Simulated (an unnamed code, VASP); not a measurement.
**Rh in VASP and in the unnamed code**

Contents of INCAR:

```
PREC = Accurate
ENCUT = 400
EDIFF = 1E-6
ISMEAR = 0
SIGMA = 0.1
LREAL = F
LASPH = T
NELM = 120
ALGO = Normal
ISIF = 2
LWAVE = F
LCHARG = F
LDIPOL = T
IDIPOL = 3
DIPOL = 0.5 0.5 0.269
GGA = PE
NBANDS = 102
GGA_COMPAT = F
NELMDL = -8
```

File KPOINTS:

```
regular mesh
0
Gamma
  5 5 1
```

POSCAR

```
Rh
1.0
    5.4165863251      0.0000000000      0.0000000000
    0.0000000000      5.4165863251      0.0000000000
    0.0000000000      0.0000000000     21.6737394690
Rh
12
Direct
    0.2500000000      0.2500000000      0.1845551390
    0.2500000000      0.7500000000      0.1845551390
    0.7500000000      0.2500000000      0.1845551390
    0.7500000000      0.7500000000      0.1845551390
    0.0000000000      0.0000000000      0.2693764928
    0.0000000000      0.5000000000      0.2693764928
    0.5000000000      0.0000000000      0.2693764928
    0.5000000000      0.5000000000      0.2693764928
    0.2500000000      0.2500000000      0.3540570136
    0.2500000000      0.7500000000      0.3540570136
    0.7500000000      0.2500000000      0.3540570136
    0.7500000000      0.7500000000      0.3540570136
```

Input for the unnamed code:

```yaml
crystal:
  lattice:
    - [5.4165863251, 0.0, 0.0]
    - [0.0, 5.4165863251, 0.0]
    - [0.0, 0.0, 21.673739469]
  atoms:
    - { symbol: Rh, position: [0.25, 0.25, 0.184555139] }
    - { symbol: Rh, position: [0.25, 0.75, 0.184555139] }
    - { symbol: Rh, position: [0.75, 0.25, 0.184555139] }
    - { symbol: Rh, position: [0.75, 0.75, 0.184555139] }
    - { symbol: Rh, position: [0.0, 0.0, 0.2693764928] }
    - { symbol: Rh, position: [0.0, 0.5, 0.2693764928] }
    - { symbol: Rh, position: [0.5, 0.0, 0.2693764928] }
    - { symbol: Rh, position: [0.5, 0.5, 0.2693764928] }
    - { symbol: Rh, position: [0.25, 0.25, 0.3540570136] }
    - { symbol: Rh, position: [0.25, 0.75, 0.3540570136] }
    - { symbol: Rh, position: [0.75, 0.25, 0.3540570136] }
    - { symbol: Rh, position: [0.75, 0.75, 0.3540570136] }
basis:
  ecutwfc: 420
kpoints:
  mp_grid: { grid: [5, 5, 1] }
hamiltonian:
  xc: pbe
  pseudopotentials: { kind: paw, paw: { folder: soft_1 } }
scf:
  occupations: { method: gaussian, width: 0.1 }
output:
  forces: true
  eigenvalues: true
efield:
  axis: 3
  dipole_correction: true
  ramp_width: 0.04
```

Alike in both runs: task single point; functional PBE; k mesh 5 × 5 × 1; occupations gaussian, width 0.1 eV; no spin polarisation.

|  | VASP | unnamed code |
| --- | --- | --- |
| version | VASP 6.6.1 | unnamed code |
| potentials or method | VASP PAW PBE potentials, release 64 (Rh_pv) | scalar-relativistic, plane waves, PAW |
| plane-wave cutoff (eV) | 400 | 420 |
| valence electrons in the cell | 180 | 204 |

|  | VASP | unnamed code | unnamed code less VASP |
| --- | --- | --- | --- |
| gap on the k mesh at the Fermi level (eV) | none | none | - |
| rms of the force components (eV/Å) | 0.013 | 0.014 | +0.0010 |

Atom by atom the forces differ by 0.002 eV/Å (rms over components). A gap of «none» marks a metal or a gap that the smearing closes. VASP's potentials hold 180 valence electrons a cell and the unnamed code's 204, so a difference there can come from the potentials and not from the codes.

Run times:

|  | VASP | unnamed code |
| --- | --- | --- |
| wall time | not given | 25 s |
| run on | 1 core | 4 threads |
| processor | virtual AMD Turin | Arm Neoverse N1 |
| launch command | `mpirun -np 1 vasp_std > vasp.out` | `dft run input.yaml --threads 4 --pin off --max-ram 12288MiB --backend cpu --events-out ev --progress --plain --runs-dir out` |

Each time is that of a single run on a host shared with other jobs, which can slow it. A run may also have computed things that aren't shown. The unnamed code was a development build. These times show the scale of the cost.
